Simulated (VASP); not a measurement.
AgO: single point with PBEsol

Crystal: AgO.

```
Ag O
1.0
     0.00000    2.36915    2.48761
     2.36915    0.00000    2.48761
     2.36915    2.36915    0.00000
Ag O
1 1
Cartesian
  0.0000 0.0000 0.0000
  3.5537 3.5537 3.7314
```

This cell differs from its parent crystal: ratio of the length along z to the lengths across it x 1.05, volume and fractional coordinates fixed.

```yaml
Program: VASP 6.6.1
Task: single point
Functional: PBEsol
Potentials_or_basis: VASP PAW PBE potentials, release 64 (Ag, O)
Cutoff: 520 eV
k_mesh: 18 × 18 × 18
Occupations: gaussian, width 0.15 eV
Spin: no spin polarisation
Dipole_correction: no
Further_INCAR_settings: ALGO = Normal; EDIFF = 1e-06; NBANDS = 16
```

```yaml
Pressure: 10.5 GPa
Band_gap_on_the_k_mesh: zero (an odd number of electrons rules out a gap without spin polarisation)
```

Stress tensor (GPa, compression positive):
```
10.06  0.00  0.00
 0.00 10.06  0.00
 0.00  0.00 11.48
```

Levels at points of the mesh, in eV from the Fermi level:
```tsv
k point	band 6	band 7	band 8	band 9	band 10	band 11	band 12	band 13
(0.00, 0.00, 0.00)	-3.20	0.18	0.80	0.95	0.95	14.03	14.08	14.08
(0.50, 0.00, 0.00)	-3.08	-2.83	-0.08	-0.03	5.42	6.93	13.60	14.35
(0.50, 0.50, 0.00)	-2.89	-2.07	-1.45	-1.45	5.99	8.58	11.91	13.89
(0.50, 0.00, 0.50)	-2.93	-1.78	-1.57	-1.33	6.00	9.38	11.31	13.09
```

It took 2.6 min on 1 thread of Intel(R) Xeon(R) Platinum 8488C (Sapphire Rapids) (shared host), peak memory 0.33 GiB.

Caveat: the cell stands under pressure; the PAW data sets were made with another functional, which shifts forces and pressure a little; an odd number of electrons without spin polarisation forces a metal; a magnetic or distorted state may lie lower.
